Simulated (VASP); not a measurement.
# AlN (P6_3mc) in VASP: notebook

The runs below take AlN through single point, with PBE, r2SCAN.

All numbers are computed with VASP 6.6.1; they aren't measurements. Logs are shortened: lines on timing, memory, paths and dates and some standing lists are left out, and cuts for length are marked.

**What was measured.**

“Self-assembly of well-separated AlN nanowires directly on sputtered metallic TiN films”, 2019, arxiv:1910.07391 quotes, for a bulk crystal of AlN at 10 K: band gap 6.034 eV (an exciton energy, a little under the gap).

How close the calculation comes is told below.

### 1 The cell of the first run

It takes space group P6_3mc (No. 186, hexagonal). Conventional cell: a = 3.107 Å, b = 3.107 Å, c = 4.979 Å, α = 90.00°, β = 90.00°, γ = 120.00°. Al (site symmetry 3m) has 4 N at 1.89 to 1.90 Å within 2.5 Å. Within 2.5 Å of N (site symmetry 3m) lie 4 Al at 1.89 to 1.90 Å.

### 2 Single point, PBE

INCAR reads:

```
  PREC = Accurate
  ENCUT = 600
  EDIFF = 1E-6
  ISMEAR = 0
  SIGMA = 0.01
  LREAL = False
  LASPH = True
  NELM = 120
  ALGO = Normal
  ISIF = 2
  LWAVE = False
  LCHARG = False
  GGA = PE
  NBANDS = 16
  GGA_COMPAT = False
```

KPOINTS reads:

```
regular mesh
0
Gamma
  12 12 6
```

POSCAR reads:

```
AlN
1.0
    3.1066945046      0.0000000000      0.0000000000
   -1.5533472523      2.6904763628      0.0000000000
    0.0000000000      0.0000000000      4.9785885553
Al N
2 2
Direct
    0.3333333333      0.6666666667     -0.0007956040
    0.6666666667      0.3333333333      0.4992043960
    0.3333333333      0.6666666667      0.3807956040
    0.6666666667      0.3333333333      0.8807956040
```

Potentials or basis: VASP PAW PBE potentials, release 64 (Al, N).

The run is started by

```sh
> cat potpaw_PBE.64/Al/POTCAR potpaw_PBE.64/N/POTCAR > POTCAR
> mpirun -np 1 vasp_std > vasp.out
```

OUTCAR:

```text
PREC = Accurate
   ENCUT = 600
   EDIFF = 1E-6
   ISMEAR = 0
   LREAL = False
   LASPH = True
   NELM = 120
   ISIF = 2
   GGA = PE

 ion  position               nearest neighbor table
   1  0.333  0.667  0.999-   4 1.89   4 1.89   4 1.89   3 1.90   2 3.07   2 3.07   2 3.07   2 3.07
                             2 3.07   2 3.07
   2  0.667  0.333  0.499-   3 1.89   3 1.89   3 1.89   4 1.90   1 3.07   1 3.07   1 3.07   1 3.07
                             1 3.07   1 3.07
   3  0.333  0.667  0.381-   2 1.89   2 1.89   2 1.89   1 1.90
   4  0.667  0.333  0.881-   1 1.89   1 1.89   1 1.89   2 1.90

  LATTYP: Found a hexagonal cell.
 ALAT       =     3.1066945046
 C/A-ratio  =     1.6025356043

  Lattice vectors:

 A1 = (   3.1066945046,   0.0000000000,   0.0000000000)
 A2 = (  -1.5533472523,   2.6904763628,   0.0000000000)
 A3 = (   0.0000000000,   0.0000000000,   4.9785885553)

Analysis of symmetry for initial positions (statically):
=====================================================================
 Subroutine PRICEL returns:
 Original cell was already a primitive cell.

 Routine SETGRP: Setting up the symmetry group for a
 hexagonal supercell.

 Subroutine GETGRP returns: Found 12 space group operations
 (whereof  6 operations were pure point group operations)
 out of a pool of 24 trial point group operations.

The static configuration has the point symmetry C_3v.
 The point group associated with its full space group is C_6v.

Analysis of symmetry for dynamics (positions and initial velocities):
=====================================================================
 Subroutine PRICEL returns:
 Original cell was already a primitive cell.

 Routine SETGRP: Setting up the symmetry group for a
 hexagonal supercell.

 Subroutine GETGRP returns: Found 12 space group operations
 (whereof  6 operations were pure point group operations)
 out of a pool of 24 trial point group operations.

The dynamic configuration has the point symmetry C_3v.
 The point group associated with its full space group is C_6v.

 Subroutine INISYM returns: Found 12 space group operations
 (whereof  6 operations are pure point group operations),
 and found     1 'primitive' translations

----------------------------------------------------------------------------------------

                                     Primitive cell

  volume of cell :      41.6135

  direct lattice vectors                    reciprocal lattice vectors
     3.106694505  0.000000000  0.000000000     0.321885528  0.185840696  0.000000000
    -1.553347252  2.690476363  0.000000000     0.000000000  0.371681392  0.000000000
     0.000000000  0.000000000  4.978588555     0.000000000  0.000000000  0.200860141

  length of vectors
     3.106694505  3.106694505  4.978588555     0.371681392  0.371681392  0.200860141

  position of ions in fractional coordinates (direct lattice)
     0.333333333  0.666666667  0.999204396
     0.666666667  0.333333333  0.499204396
     0.333333333  0.666666667  0.380795604
     0.666666667  0.333333333  0.880795604

  ion indices of the primitive-cell ions
   primitive index   ion index
                 1           1
                 2           2
                 3           3
                 4           4

----------------------------------------------------------------------------------------

 KPOINTS: regular mesh

Automatic generation of k-mesh.
 Grid dimensions read from file:
 generate k-points for:   12   12    6

 Generating k-lattice:

  Cartesian coordinates                     Fractional coordinates (reciprocal lattice)
     0.026823794  0.015486725  0.000000000     0.083333333  0.000000000  0.000000000
     0.000000000  0.030973449  0.000000000     0.000000000  0.083333333  0.000000000
     0.000000000  0.000000000  0.033476690     0.000000000  0.000000000  0.166666667

  Length of vectors
     0.030973449  0.030973449  0.033476690

  Shift w.r.t. Gamma in fractional coordinates (k-lattice)
     0.000000000  0.000000000  0.000000000

 Subroutine IBZKPT returns following result:
 ===========================================

 Found     76 irreducible k-points:

 Following reciprocal coordinates:
            Coordinates               Weight
  0.000000  0.000000  0.000000      1.000000
  0.083333 -0.000000  0.000000      6.000000
  0.166667 -0.000000  0.000000      6.000000
  0.250000 -0.000000  0.000000      6.000000
  0.333333 -0.000000  0.000000      6.000000
  0.416667 -0.000000  0.000000      6.000000
[... 16 lines left out ...]
  0.250000 -0.000000  0.166667     12.000000
  0.333333 -0.000000  0.166667     12.000000
 [... further k-points ...]
   k-points           NKPTS =     76   k-points in BZ     NKDIM =     76   number of bands    NBANDS=     16
   number of dos      NEDOS =    301   number of ions     NIONS =      4
   total plane-waves  NPLWV =  31360
   dimension x,y,z NGX =    28 NGY =   28 NGZ =   40
   dimension x,y,z NGXF=    56 NGYF=   56 NGZF=   80
   ions per type =               2   2
   NGX,Y,Z   is equivalent  to a cutoff of  14.98, 14.98, 13.36 a.u.
   NGXF,Y,Z  is equivalent  to a cutoff of  29.97, 29.97, 26.71 a.u.
 SYSTEM =  unknown system
   PREC   = accura    normal or accurate (medium, high low for compatibility)
   ISTART =      0    job   : 0-new  1-cont  2-samecut
   ICHARG =      2    charge: 1-file 2-atom 10-const
   ISPIN  =      1    spin polarized calculation?
   LNONCOLLINEAR =      F non collinear calculations
   LSORBIT =      F    spin-orbit coupling
   LASPH  =      T    aspherical Exc in radial PAW
   ENCUT  =  600.0 eV  44.10 Ry    6.64 a.u.   6.20  6.20  9.94*2*pi/ulx,y,z
   NELM   =    120;   NELMIN=  2; NELMDL= -5     # of ELM steps
   EDIFF  = 0.1E-05   stopping-criterion for ELM
   LREAL  =      F    real-space projection
   EDIFFG = 0.1E-04   stopping-criterion for IOM
   NSW    =      0    number of steps for IOM
   IBRION =     -1    ionic relax: 0-MD 1-quasi-New 2-CG
   NFREE  =      0    steps in history (QN), initial steepest desc. (CG)
   ISIF   =      2    stress and relaxation
   ISYM   =      2    0-nonsym 1-usesym 2-fastsym
   POTIM  = 0.5000    time-step for ionic-motion
   TEBEG  =    0.0;   TEEND  =   0.0 temperature during run
   PSTRESS=    0.0 pullay stress
   NELECT =      16.0000    total number of electrons
   NUPDOWN=      -1.0000    fix difference up-down
   EMIN   =  10.00;   EMAX   =-10.00  energy-range for DOS
   EFERMI =   0.00;   METHOD = LEGACY
   ISMEAR =     0;   SIGMA  =   0.01  broadening in eV -4-tet -1-fermi 0-gaus
   EFERMI_NEDOS =   21; number of points for ismear=-14 and -15
   IALGO  =     38    algorithm
   IMIX   =      4    mixing-type and parameters
     AMIX     =   0.40;   BMIX     =  1.00
     AMIX_MAG =   1.60;   BMIX_MAG =  1.00
  volume/ion in A,a.u.               =      10.40        70.21
  Fermi-wavevector in a.u.,A,eV,Ry     =   1.190429  2.249585 19.281105  1.417121
  Thomas-Fermi vector in A             =   2.326514
   LORBIT       =      0    0 simple, 1 ext, 2 COOP (PROOUT), +10 PAW based schemes
   GGA     = PE    functional components
   LHFCALC =     F    Hartree Fock is set to
   AEXX    =    0.0000 exact exchange contribution
   IVDW    =     0    specifies the selected vdW correction
   LEPSILON=     F    determine dielectric tensor
   LRPA    =     F    only Hartree local field effects (RPA)
 non-spin polarized calculation
 Gauss-broadening in eV      SIGMA  =   0.01
  energy-cutoff  :      600.00
  volume of cell :       41.61
 maximum number of plane-waves:      1412
 NGX is ok and might be reduce to    28
   NGX = 13   NGY = 13   NGZ = 19

 number of electron      15.9999999 magnetization

 Free energy of the ion-electron system (eV)
  ---------------------------------------------------
  ext. energy  EPLUGINS =         0.00000000
  ---------------------------------------------------
  free energy    TOTEN  =       -29.77089295 eV

  energy without entropy =      -29.77089295  energy(sigma->0) =      -29.77089295

 E-fermi :   6.2669     XC(G=0): -10.9268

 val. band max:        6.1855164381   @ k =   0.0000   0.0000   0.0000
 cond. band min:      10.4292160589   @ k =   0.0000   0.0000   0.0000
 fundamental gap:      4.2436996208
 Fermi energy:         6.2668756661

 k-point     1 :       0.0000    0.0000    0.0000
  band No.  band energies     occupation
      1      -9.0219      2.00000
      2      -6.8673      2.00000
      3       0.1761      2.00000
      4       5.3262      2.00000
      5       5.3262      2.00000
      6       5.9751      2.00000
[... 8 lines left out ...]
     15      19.3681      0.00000
     16      19.3681      0.00000

 k-point     2 :       0.0833   -0.0000    0.0000
  band No.  band energies     occupation
      1      -8.9328      2.00000
      2      -6.8167      2.00000
      3       0.2818      2.00000
      4       4.9129      2.00000
      5       5.2089      2.00000
      6       5.5628      2.00000
[... 8 lines left out ...]
     15      19.4001      0.00000
     16      19.4403      0.00000

 k-point     3 :       0.1667   -0.0000    0.0000
  band No.  band energies     occupation
      1      -8.6734      2.00000
      2      -6.6783      2.00000
      3       0.5936      2.00000
      4       3.9049      2.00000
      5       4.6872      2.00000
      6       4.9336      2.00000
[... 8 lines left out ...]
     15      18.5792      0.00000
     16      19.0132      0.00000

 k-point     4 :       0.2500   -0.0000    0.0000
  band No.  band energies     occupation
      1      -8.2694      2.00000
      2      -6.4950      2.00000
      3       1.0928      2.00000
      4       2.7281      2.00000
      5       3.7220      2.00000
      6       4.6177      2.00000
[... 8 lines left out ...]
     15      18.3331      0.00000
     16      19.5138      0.00000

 k-point     5 :       0.3333   -0.0000    0.0000
  band No.  band energies     occupation
      1      -7.7737      2.00000
      2      -6.3424      2.00000
      3       1.6736      2.00000
      4       1.7502      2.00000
      5       2.8579      2.00000
      6       4.3431      2.00000
[... 8 lines left out ...]
     15      18.3142      0.00000
     16      20.6293      0.00000

 k-point     6 :       0.4167   -0.0000    0.0000
  band No.  band energies     occupation
      1      -7.2893      2.00000
      2      -6.3055      2.00000
      3       0.9747      2.00000
      4       2.2268      2.00000
      5       2.4510      2.00000
      6       4.1607      2.00000
[... 8 lines left out ...]
     15      18.7706      0.00000
     16      21.4420      0.00000
[... 267 lines left out ...]
 k-point    21 :       0.0833   -0.0000    0.1667
  band No.  band energies     occupation
      1      -8.8273      2.00000
      2      -7.0193      2.00000
      3       0.6389      2.00000
      4       4.9582      2.00000
      5       5.2373      2.00000
      6       5.2555      2.00000
[... 8 lines left out ...]
     15      18.9316      0.00000
     16      19.0948      0.00000

 k-point    22 :       0.1667   -0.0000    0.1667
  band No.  band energies     occupation
      1      -8.5717      2.00000
      2      -6.8634      2.00000
      3       0.8957      2.00000
      4       3.9715      2.00000
      5       4.4558      2.00000
      6       4.9908      2.00000
[... 8 lines left out ...]
     15      18.7311      0.00000
     16      19.1480      0.00000

 k-point    23 :       0.2500   -0.0000    0.1667
  band No.  band energies     occupation
      1      -8.1750      2.00000
      2      -6.6500      2.00000
      3       1.2404      2.00000
      4       2.8913      2.00000
      5       3.5436      2.00000
      6       4.6839      2.00000
[... 8 lines left out ...]
     15      18.5936      0.00000
     16      19.5782      0.00000

 k-point    24 :       0.3333   -0.0000    0.1667
  band No.  band energies     occupation
      1      -7.6913      2.00000
      2      -6.4549      2.00000
      3       1.2681      2.00000
      4       2.2386      2.00000
      5       2.8439      2.00000
      6       4.4156      2.00000
[... 8 lines left out ...]
     15      18.6450      0.00000
     16      20.5323      0.00000

 [... further k-points ...]

------------------------ aborting loop because EDIFF is reached ----------------------------------------

  FORCE on cell =-STRESS in cart. coord.  units (eV):
  Direction    XX          YY          ZZ          XY          YZ          ZX
  --------------------------------------------------------------------------------------
  -------------------------------------------------------------------------------------
  Total        1.1235337      1.1235337      1.0843228      0.0000000      0.0000000      0.0000000
  in kB       43.2576293     43.2576293     41.7479534      0.0000000      0.0000000      0.0000000
  external PRESSURE =      42.7544040 kB  Pullay stress =       0.0000000 kB

 VOLUME and BASIS-vectors are now :
 -----------------------------------------------------------------------------
  energy-cutoff  :      600.00
  volume of cell :       41.61
      direct lattice vectors                 reciprocal lattice vectors
     3.106694505  0.000000000  0.000000000     0.321885528  0.185840696  0.000000000
    -1.553347252  2.690476363  0.000000000     0.000000000  0.371681392  0.000000000
     0.000000000  0.000000000  4.978588555     0.000000000  0.000000000  0.200860141

 POSITION                                       TOTAL-FORCE (eV/Angst)
 -----------------------------------------------------------------------------------
     -0.00000      1.79365      4.97463         0.000000     -0.000000     -0.009072
      1.55335      0.89683      2.48533        -0.000000     -0.000000     -0.009072
     -0.00000      1.79365      1.89582        -0.000000     -0.000000      0.009072
      1.55335      0.89683      4.38512        -0.000000      0.000000      0.009072
 -----------------------------------------------------------------------------------
    total drift:                               -0.000000      0.000000     -0.000976

  FREE ENERGIE OF THE ION-ELECTRON SYSTEM (eV)
  ---------------------------------------------------
  free  energy   TOTEN  =       -29.7708929548 eV

  energy  without entropy=      -29.7708929548  energy(sigma->0) =      -29.77089295
```

It took 44 s on 1 thread of Intel Xeon 8481C, shared host; peak memory 0.2 GiB.

Results:

```
Free energy            : -29.7709 eV
Pressure               : 4.3 GPa
Largest force          : 0.009 eV/Å
Band gap on the k mesh : 4.24 eV
```

Forces on the atoms (eV/Å):
```
Al   0.000  0.000 -0.009
Al   0.000  0.000 -0.009
N    0.000  0.000  0.009
N    0.000  0.000  0.009
```

Caveat: the cell stands under pressure.

[end of part 1 of 2]
